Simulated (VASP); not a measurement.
# ZrH2 (Fm-3m) in VASP: a series of runs, part 2 of 2

VASP 6.6.1.

## 3. Single point, LDA

This run uses another cell than the first one, of 8.86 Å³/atom.

INCAR reads:

```
SYSTEM = ZrH2
PREC = Accurate ; ENCUT = 500
EDIFF = 1E-6 ; ISMEAR = -1
SIGMA = 0.1 ; LREAL = .False.
LASPH = .True. ; NELM = 120
ALGO = Normal ; ISIF = 2
LWAVE = .False. ; LCHARG = .False.
NBANDS = 14 ; GGA_COMPAT = .False.
```

KPOINTS reads:

```
Automatic mesh
0
Gamma
  9 9 9
  0 0 0
```

POSCAR reads:

```
ZrH2
1.0
    0.0000000000      2.3685526847      2.3685526847
    2.3685526847      0.0000000000      2.3685526847
    2.3685526847      2.3685526847      0.0000000000
Zr H
1 2
Direct
    0.0000000000      0.0000000000      0.0000000000
    0.7500000000      0.7500000000      0.7500000000
    0.2500000000      0.2500000000      0.2500000000
```

Potentials or basis: VASP PAW LDA potentials, release 64 (Zr_sv, H).

Command:

```console
$ cat potpaw_LDA.64/Zr_sv/POTCAR potpaw_LDA.64/H/POTCAR > POTCAR
$ mpirun -np 1 vasp_std > vasp.out
```

OUTCAR:

```text
SYSTEM = ZrH2
   PREC = Accurate
   ENCUT = 500
   EDIFF = 1E-6
   ISMEAR = -1
   LREAL = .False.
   LASPH = .True.
   NELM = 120
   ISIF = 2

 ion  position               nearest neighbor table
   1  0.000  0.000  0.000-   2 2.05   2 2.05   2 2.05   2 2.05   3 2.05   3 2.05   3 2.05   3 2.05

   2  0.750  0.750  0.750-   1 2.05   1 2.05   1 2.05   1 2.05
   3  0.250  0.250  0.250-   1 2.05   1 2.05   1 2.05   1 2.05

  LATTYP: Found a face centered cubic cell.
 ALAT       =     4.7371053694

  Lattice vectors:

 A1 = (   0.0000000000,   2.3685526847,   2.3685526847)
 A2 = (   2.3685526847,   0.0000000000,   2.3685526847)
 A3 = (   2.3685526847,   2.3685526847,   0.0000000000)

Analysis of symmetry for initial positions (statically):
=====================================================================
 Subroutine PRICEL returns:
 Original cell was already a primitive cell.

 Routine SETGRP: Setting up the symmetry group for a
 face centered cubic supercell.

 Subroutine GETGRP returns: Found 48 space group operations
 (whereof 48 operations were pure point group operations)
 out of a pool of 48 trial point group operations.

The static configuration has the point symmetry O_h .

Analysis of symmetry for dynamics (positions and initial velocities):
=====================================================================
 Subroutine PRICEL returns:
 Original cell was already a primitive cell.

 Routine SETGRP: Setting up the symmetry group for a
 face centered cubic supercell.

 Subroutine GETGRP returns: Found 48 space group operations
 (whereof 48 operations were pure point group operations)
 out of a pool of 48 trial point group operations.

The dynamic configuration has the point symmetry O_h .

 Subroutine INISYM returns: Found 48 space group operations
 (whereof 48 operations are pure point group operations),
 and found     1 'primitive' translations

----------------------------------------------------------------------------------------
[... 125 lines left out ...]
   LRPA    =     F    only Hartree local field effects (RPA)
 non-spin polarized calculation
  energy-cutoff  :      500.00
  volume of cell :       26.58
 maximum number of plane-waves:       684
   NGX = 13   NGY = 13   NGZ = 13

 number of electron      14.0000001 magnetization

 Free energy of the ion-electron system (eV)
  ---------------------------------------------------
  ext. energy  EPLUGINS =         0.00000000
  ---------------------------------------------------
  free energy    TOTEN  =       -18.30556375 eV

  energy without entropy =      -18.26454501  energy(sigma->0) =      -18.28505438

 E-fermi :   8.6963     XC(G=0): -11.5853

 val. band max:        8.6807228489   @ k =  -0.1111   0.1111   0.0000
 cond. band min:       8.7543424594   @ k =  -0.4444   0.1111   0.0000
 fundamental gap:      0.0736196106
 Fermi energy:         8.6963138894

 k-point     1 :       0.0000    0.0000    0.0000
  band No.  band energies     occupation
      1     -40.1384      2.00000
      2     -18.0056      2.00000
      3     -18.0056      2.00000
      4     -18.0056      2.00000
      5      -1.0214      2.00000
      6       7.5028      1.99999
      7       8.3470      1.94098
      8       8.3470      1.94098
      9       8.3470      1.94098
     10      11.0904      0.00000
     11      11.0904      0.00000
     12      20.0367      0.00000
     13      21.2144      0.00000
     14      21.2144      0.00000
[... 377 lines left out ...]
      1     -40.0128      2.00000
      2     -18.7575      2.00000
      3     -18.2559      2.00000
      4     -18.2559      2.00000
      5       2.0650      2.00000
      6       3.8673      2.00000
      7       5.6127      2.00000
      8      12.3918      0.00000
      9      12.3918      0.00000
     10      12.6743      0.00000
     11      16.2080      0.00000
     12      16.2080      0.00000
     13      17.6631      0.00000
     14      18.9278      0.00000

 [... further k-points ...]

------------------------ aborting loop because EDIFF is reached ----------------------------------------

  FORCE on cell =-STRESS in cart. coord.  units (eV):
  Direction    XX          YY          ZZ          XY          YZ          ZX
  --------------------------------------------------------------------------------------
  -------------------------------------------------------------------------------------
  Total        0.0228761      0.0228761      0.0228761     -0.0000000     -0.0000000      0.0000000
  in kB        1.3791548      1.3791548      1.3791548     -0.0000000     -0.0000000      0.0000000
  external PRESSURE =       1.3791548 kB  Pullay stress =       0.0000000 kB

 VOLUME and BASIS-vectors are now :
 -----------------------------------------------------------------------------
  energy-cutoff  :      500.00
  volume of cell :       26.58
      direct lattice vectors                 reciprocal lattice vectors
     0.000000000  2.368552685  2.368552685    -0.211099379  0.211099379  0.211099379
     2.368552685  0.000000000  2.368552685     0.211099379 -0.211099379  0.211099379
     2.368552685  2.368552685  0.000000000     0.211099379  0.211099379 -0.211099379

 POSITION                                       TOTAL-FORCE (eV/Angst)
 -----------------------------------------------------------------------------------
      0.00000      0.00000      0.00000         0.000000      0.000000     -0.000000
      3.55283      3.55283      3.55283         0.000000     -0.000000      0.000000
      1.18428      1.18428      1.18428        -0.000000     -0.000000     -0.000000
 -----------------------------------------------------------------------------------
    total drift:                               -0.000000      0.000000      0.000000

  FREE ENERGIE OF THE ION-ELECTRON SYSTEM (eV)
  ---------------------------------------------------
  free  energy   TOTEN  =       -18.3055637468 eV

  energy  without entropy=      -18.2645450099  energy(sigma->0) =      -18.28505438
```

OSZICAR:

```text
N       E                     dE             d eps       ncg     rms          rms(c)
DAV:   1     0.886077573831E+02    0.88608E+02   -0.74890E+03   980   0.962E+02
DAV:   2    -0.163533530556E+02   -0.10496E+03   -0.10102E+03  1250   0.269E+02
DAV:   3    -0.196686210247E+02   -0.33153E+01   -0.32898E+01  1452   0.410E+01
DAV:   4    -0.197125321714E+02   -0.43911E-01   -0.43902E-01  1104   0.442E+00
DAV:   5    -0.197135203433E+02   -0.98817E-03   -0.98816E-03  1398   0.448E-01    0.185E+01
DAV:   6    -0.185262121661E+02    0.11873E+01   -0.90982E-01  1046   0.924E+00    0.709E+00
DAV:   7    -0.183054127272E+02    0.22080E+00   -0.46158E-01  1202   0.555E+00    0.871E-01
DAV:   8    -0.183054072196E+02    0.55076E-05   -0.39933E-02  1274   0.181E+00    0.564E-01
DAV:   9    -0.183057059700E+02   -0.29875E-03   -0.17275E-03  1264   0.390E-01    0.668E-02
DAV:  10    -0.183055641014E+02    0.14187E-03   -0.14092E-04  1106   0.110E-01    0.375E-02
DAV:  11    -0.183055638408E+02    0.26052E-06   -0.14239E-05  1166   0.348E-02    0.196E-03
DAV:  12    -0.183055637468E+02    0.94004E-07   -0.45364E-07   672   0.512E-03
   1 F= -.18305564E+02 E0= -.18285054E+02  d E =-.410187E-01
```

stdout:

```text
POSCAR found type information on POSCAR ZrH
 POSCAR found :  2 types and       3 ions
 scaLAPACK will be used
 LDA part: xc-table for (Slater(with rela. corr.)+CA(PZ))
 , standard interpolation
 POSCAR, INCAR and KPOINTS ok, starting setup
 FFT: planning ... GRIDC
 FFT: planning ... GRID_SOFT
 FFT: planning ... GRID
 WAVECAR not read
 entering main loop
```

Run time: 5.2 s. Hardware: 1 thread of Intel Xeon Platinum 8559C (Emerald Rapids), shared host; peak memory 0.12 GiB.

Results:

* Free energy: -18.3056 eV
* Pressure: 0.1 GPa
* Band gap on the k mesh: zero (bands 7 and 8 overlap by 0.49 eV)

The gap in the log of VASP goes by the Fermi energy; the results here count the filled bands.